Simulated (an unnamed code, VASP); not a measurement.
## NbH in VASP and in the unnamed code

```xyz
4
Lattice="3.4470 0.0000 0.0000 0.0000 3.4470 0.0000 0.0000 0.0000 3.5090" Properties=species:S:1:pos:R:3 pbc="T T T"
Nb    0.0000    1.7235    0.9137
Nb    1.7235    0.0000    2.5953
H     0.0000    0.0000    0.0000
H     1.7235    1.7235    0.0000
```

Alike in both runs: functional PBE; k mesh 6 × 6 × 4; occupations gaussian, width 0.1 eV; no spin polarisation.

The unnamed code relaxed the structure, and its values are those at the end. VASP's run is a single point on that final structure, the one shown.

|  | VASP | unnamed code |
| --- | --- | --- |
| version | VASP 6.6.1 | unnamed code |
| potentials or method | VASP PAW PBE potentials, release 64 (Nb_sv, H), cutoff 520 eV | scalar-relativistic, plane waves, PAW |
| valence electrons in the cell | 28 | 28 |

VASP gave:

```
gap on the k mesh at the Fermi level (eV) : none
pressure (GPa)                            : -0.5
```

Question: Estimate the unnamed code's values.

Answer: gap on the k mesh at the Fermi level (eV): none; pressure (GPa): 0.0.

A gap of «none» marks a metal or a gap that the smearing closes.

The k mesh is coarse, so the values compare programs but aren't converged.

Cost of the runs:

- unnamed code: 3.5 s of wall time on 1 thread of an AMD EPYC 9R45 (Zen 5), started by `dft run input.yaml --threads 1 --pin off --max-ram 2560MiB --backend cpu --events-out ev --progress --plain --runs-dir out`.

Each run was timed once on a host shared with other jobs, which can slow it. The unnamed code's time covers its whole relaxation, of 7 steps. The unnamed code was a development build. These times show the scale of the cost.
